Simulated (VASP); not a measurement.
Here is a VASP 6.6.1 calculation.

INCAR

```
PREC = Accurate ; ENCUT = 520
EDIFF = 1E-6 ; ISMEAR = 0
SIGMA = 0.15 ; LREAL = F
LASPH = T ; NELM = 150
ALGO = Normal ; ISIF = 2
LWAVE = F ; LCHARG = F
ISPIN = 2 ; MAGMOM = 0.25
LORBIT = 11 ; NUPDOWN = 0.25
LMAXMIX = 4 ; GGA = PE
NBANDS = 18
```

The input KPOINTS:

```
regular mesh
0
Gamma
  22 22 22
```

The input POSCAR:

```
Rh
1.0
    0.0000000000      1.9887703994      1.9887703994
    1.9887703994      0.0000000000      1.9887703994
    1.9887703994      1.9887703994      0.0000000000
Rh
1
Direct
    0.0000000000      0.0000000000      0.0000000000
```

Potentials or basis: VASP PAW PBE potentials, release 64 (Rh_pv).

The run is started by

```bash
$ cat potpaw_PBE.64/Rh_pv/POTCAR > POTCAR
$ mpirun -np 1 vasp_std > vasp.out
```

(1) Estimate the pressure.

Answers

(1) -21.2 GPa.

Caveat: the cell stands under tension; the total moment is fixed, so each spin has its own Fermi level and the state may be an excited one.

Time and hardware: the PBE single point behind this needed 2.8 min (wall time) on one MPI rank of virtual AMD Turin. The host was shared, so the time is rough.
